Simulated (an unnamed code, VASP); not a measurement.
# SiNi2 in VASP and in the unnamed code

```xyz
12
Lattice="4.9900 0.0000 0.0000 0.0000 3.7200 0.0000 0.0000 0.0000 7.0300" Properties=species:S:1:pos:R:3 pbc="T T T"
Ni    1.6218    2.7900    6.5871
Ni    3.3683    0.9300    0.4429
Ni    0.8732    0.9300    3.0721
Ni    4.1167    2.7900    3.9579
Ni    2.2854    2.7900    2.0879
Ni    2.7046    0.9300    4.9421
Ni    0.2096    0.9300    5.6029
Ni    4.7804    2.7900    1.4271
Si    3.9221    2.7900    6.2286
Si    1.0679    0.9300    0.8014
Si    3.5629    0.9300    2.7136
Si    1.4271    2.7900    4.3164
```

Alike in both runs: task relaxation of cell and atoms; functional PBE; dispersion D3(BJ); k mesh 6 × 7 × 4; occupations fermi-dirac, width 0.05 eV; collinear spin.

|  | VASP | unnamed code |
| --- | --- | --- |
| version | VASP 6.6.1 | unnamed code |
| potentials or method | VASP PAW PBE potentials, release 64 (Ni, Si) | unnamed-code PAW |
| plane-wave cutoff (eV) | 600 | 420 |
| valence electrons in the cell | 96 | 160 |

```csv
,VASP,unnamed code,unnamed code less VASP
"gap on the k mesh at the Fermi level, each at its own relaxed structure (eV)",none,none,-
net moment per atom (μB),0.00,0.00,0.000
relaxed volume (Å³/atom),10.63,10.63,0.000
relaxed length of the cell vector where the two differ most in proportion (Å),3.706,3.704,-0.0019
```

A gap of «none» marks a metal or a gap that the smearing closes. VASP's potentials hold 96 valence electrons a cell and the unnamed code's 160, so a difference there can come from the potentials and not from the codes.

Noted on the unnamed code's run: the plane-wave basis is chosen anew once the cell has moved, so the energies of steps on either side of that aren't comparable.

Time and hardware:

- unnamed code: 245 s of wall time on 4 threads of an Arm Neoverse V1, started by `dft run input.yaml --threads 4 --pin off --max-ram 11264MiB --backend cpu --events-out ev --progress --plain --runs-dir out`.

Each run was timed once on a shared host, so it is rough. The unnamed code's time covers its whole relaxation, of 6 steps. The unnamed code was a development build.
